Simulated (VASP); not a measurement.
The system is Cu.

```xyz
6
Lattice="4.2919 2.4779 1.1229 -4.2919 2.4779 1.1229 0.0000 -4.9558 1.1229" Properties=species:S:1:pos:R:3 pbc="T T T"
Cu    1.0022    1.0965    1.3272
Cu   -1.4507    0.3197    1.3272
Cu    0.4485   -1.4161    1.3272
Cu   -1.0022   -1.0965    2.0414
Cu    1.4507   -0.3197    2.0414
Cu   -0.4485    1.4161    2.0414
```

* Program: VASP 6.6.1
* Task: relaxation of cell and atoms
* Functional: PBE
* Potentials or basis: VASP PAW PBE potentials, release 64 (Cu)
* Cutoff: 590 eV
* k mesh: 6 × 6 × 6
* Occupations: gaussian, width 0.1 eV
* Spin: no spin polarisation

At the start: pressure 146.9 GPa; volume 11.94 Å³/atom.

Problem. How do energy, volume and symmetry change on relaxing?

Solution. Over 34 steps the energy falls by 4864.9 meV/atom and the volume is 13.09 Å³/atom (+9.6 %); space group R-3 (No. 148, to 0.1 Å) before and after.

Step by step:
```
step  energy change (eV)  largest force (eV/Å)  pressure (GPa)  volume (Å³)
   1              0.0000               26.5023          146.91        71.65
   2            -17.4996                0.2565          -21.16       250.17
   3            -21.1100                0.6297           -9.61       212.86
   4            -21.6785                0.8335           -7.19       201.35
   5            -22.3388                1.2309           -4.34       180.40
   6            -24.8236                1.8424           -5.22       118.17
   7            -26.8590                1.1963           -2.07        93.08
   8            -26.6561                1.1882           10.24        81.92
   9            -26.9704                1.0051            0.34        89.64
  10            -26.9886                0.8965            1.88        87.89
  11            -26.9881                0.9158            1.58        88.23
  12            -27.2756                0.6156           -2.37        89.97
  13            -27.5594                0.6343           -8.45        93.46
  14            -27.7337                0.6878           -8.37        92.09
  15            -28.2349                0.8299           -7.57        87.85
  16            -28.7924                1.0034            0.76        78.69
  17            -28.9272                0.7248            0.68        78.43
  18            -29.0533                0.3134            1.56        77.85
  19            -29.0585                0.2644            1.96        77.70
  20            -29.0842                0.2423           -0.48        79.20
  21            -29.0878                0.2313           -1.73        80.05
  22            -29.1113                0.2127           -1.53        79.83
  23            -29.1615                0.1560           -0.76        79.16
  24            -29.0801                0.5014            2.36        77.78
  25            -29.1688                0.1504           -0.37        78.92
  26            -29.1705                0.1605           -0.09        78.74
  27            -29.1789                0.0921            0.12        78.53
  28            -29.1813                0.0721            0.38        78.32
  29            -29.1840                0.0565           -0.46        78.86
  30            -29.1841                0.0546           -0.62        79.00
  31            -29.1861                0.0403           -0.46        78.89
  32            -29.1884                0.0216           -0.15        78.71
  33            -29.1884                0.0428            0.55        78.34
  34            -29.1892                0.0247            0.22        78.52
```

Final structure:
```
Cu
1.0
     5.16849    2.98403    0.84854
    -5.16849    2.98403    0.84854
     0.00000   -5.96806    0.84854
Cu
6
Direct
  0.48444 0.22129 0.07216
  0.07216 0.48444 0.22129
  0.22129 0.07216 0.48444
  0.51556 0.77871 0.92784
  0.92784 0.51556 0.77871
  0.77871 0.92784 0.51556
```

Caveat: a cell axis changed by over 15 % at a fixed basis, so the end point is rough.

The PBE cell relaxation behind this (6 atoms in its input) took 7.8 min (wall time) on 8 MPI ranks of Intel Xeon 6975P-C (Granite Rapids). Launch command: `mpirun -np 8 vasp_std > vasp.out`. The host was shared, so the time is rough.
